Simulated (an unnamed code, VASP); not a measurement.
## PbS in VASP and in the unnamed code

```
Pb S
1.0
     0.00000    2.96500    3.02430
     2.96500    0.00000    3.02430
     2.96500    2.96500    0.00000
Pb S
1 1
Direct
  0.00000 0.00000 0.00000
  0.50000 0.50000 0.50000
```

Change from the starting cell: zz strain of +2 %, crystal datasets.

Alike in both runs: task electric field gradients; functional LDA; k mesh 7 × 7 × 7; occupations fermi-dirac, width 0.01 eV; no spin polarisation.

```csv
,VASP,unnamed code
version,VASP 6.6.1,unnamed code
potentials or method,"VASP PAW LDA potentials, release 64 (Pb_d, S), cutoff 400 eV","all-electron PAW with datasets made for the crystal, scalar-relativistic"
```

The unnamed code gave:

```
gap on the k mesh at the Fermi level (eV)                     : 0.89
pressure (GPa)                                                : -3.6
traceless stress, the component that is largest in VASP (GPa) : -1.35
size of Vzz on the site where it differs most (V/Å²)          : 62.0
```

Problem. Which values does VASP return?

Solution. gap on the k mesh at the Fermi level (eV): 0.88; pressure (GPa): -3.5; traceless stress, the component that is largest in VASP (GPa): -1.37; size of Vzz on the site where it differs most (V/Å²): 56.7.

LDA's correlation is that of Perdew and Zunger in VASP and of Perdew and Wang (1992) in the unnamed code. The unnamed code ran all-electron here, and VASP with PAW potentials.

Spin-orbit coupling is off throughout.

Time and hardware:

- unnamed code: 3.1 s of wall time on 1 thread of an Intel Xeon 6975P-C (Granite Rapids), started by `dft run input.yaml --threads 1 --pin off --max-ram 3072MiB --backend cpu --events-out ev --progress --plain --runs-dir out`.

Each time is that of a single run on a host shared with other jobs, which can slow it. A time includes anything else that the run computed. The unnamed code was a development build. These times show the scale of the cost.
